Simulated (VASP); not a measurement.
A run of VASP 6.6.1 is set up as follows.

INCAR

```
PREC     = Accurate       # precision mode
ENCUT    = 500            # plane-wave cutoff, eV
EDIFF    = 1E-6           # SCF threshold, eV
ISMEAR   = 0              # smearing method
SIGMA    = 0.01           # smearing width, eV
LREAL    = F              # projectors in reciprocal space
LASPH    = T              # aspherical terms in the spheres
NELM     = 120            # most SCF steps
ALGO     = Normal         # electronic algorithm
ISIF     = 2              # what is computed and relaxed
LWAVE    = F              # write WAVECAR
LCHARG   = F              # write CHGCAR
GGA      = PE             # functional
NBANDS   = 46             # bands
GGA_COMPAT= F
```

The input KPOINTS:

```
regular mesh
0
Gamma
  3 3 3
```

Contents of POSCAR:

```
GaAs
1.0
    5.7500000000      0.0000000000      0.0000000000
    0.0000000000      5.7500000000      0.0000000000
    0.0000000000      0.0000000000      5.7500000000
Ga As
4 4
Direct
    0.0000000000      0.0000000000      0.0000000000
    0.0000000000      0.5000000000      0.5000000000
    0.5000000000      0.0000000000      0.5000000000
    0.5000000000      0.5000000000      0.0000000000
    0.2500000000      0.2500000000      0.2500000000
    0.2500000000      0.7500000000      0.7500000000
    0.7500000000      0.2500000000      0.7500000000
    0.7500000000      0.7500000000      0.2500000000
```

Potentials or basis: VASP PAW PBE potentials, release 64 (Ga_d, As).

The run is started by

```bash
$ cat potpaw_PBE.64/Ga_d/POTCAR potpaw_PBE.64/As/POTCAR > POTCAR
$ mpirun -np 1 vasp_std > vasp.out
```

**Question.** What does it give for the pressure?

**Answer.** -0.1 GPa.

**Question.** What does it give for the band gap on the k mesh?

**Answer.** 0.14 eV.

Caveat: semilocal functionals underestimate gaps, and a narrow one can read as zero.

Time and hardware: the PBE single point behind this (8 atoms in its input) took 54 s on one MPI rank of Intel Xeon (Emerald Rapids). The host was shared, so the time is rough.
